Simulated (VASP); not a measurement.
Here is a VASP 6.6.1 calculation.

File INCAR:

```
SYSTEM = SrSb2H
PREC = Accurate ; ENCUT = 520
EDIFF = 1E-6 ; ISMEAR = 0
SIGMA = 0.1 ; LREAL = .False.
LASPH = .True. ; NELM = 100
ALGO = Normal ; ISIF = 2
LWAVE = .False. ; LCHARG = .True.
GGA = PE ; LELF = .True.
LVHAR = .True. ; NBANDS = 18
```

File KPOINTS:

```
regular mesh
0
Gamma
  6 4 4
  0 0 0
```

Contents of POSCAR:

```
SrSb2H
1.0
    4.0661698476      0.0000000000      0.0000000000
    0.0000000000      6.4200160065      0.0000000000
    0.0000000000      0.0000000000      5.7445558726
Sr Sb H
1 2 1
Direct
    0.5000000000      0.0000000000      0.0000000000
    0.5000000000      0.5000000000      0.5000000000
    0.5000000000      0.5000000000      0.0000000000
    0.0000000000      0.5000000000      0.0000000000
```

Potentials or basis: VASP PAW PBE potentials, release 64 (Sr_sv, Sb, H).

Launch:

```sh
$ cat potpaw_PBE.64/Sr_sv/POTCAR potpaw_PBE.64/Sb/POTCAR potpaw_PBE.64/H/POTCAR > POTCAR
$ mpirun -np 1 vasp_std > vasp.out
```

Q: Predict the pressure.

A: 0.0 GPa.

Q: Estimate the band gap on the k mesh.

A: Zero (an odd number of electrons rules out a gap without spin polarisation).

Stress tensor (GPa, compression positive):
```
 0.15  0.00  0.00
 0.00 -0.15  0.00
 0.00  0.00 -0.03
```

Caveat: spin-orbit coupling is left out, which moves the levels of the heavy elements; an odd number of electrons without spin polarisation forces a metal; a magnetic or distorted state may lie lower.

Run time: the PBE single point behind this (4 atoms in its input) took 3.1 min on one MPI rank of Intel Xeon 8259CL. The host was shared with other jobs, which can slow a run.
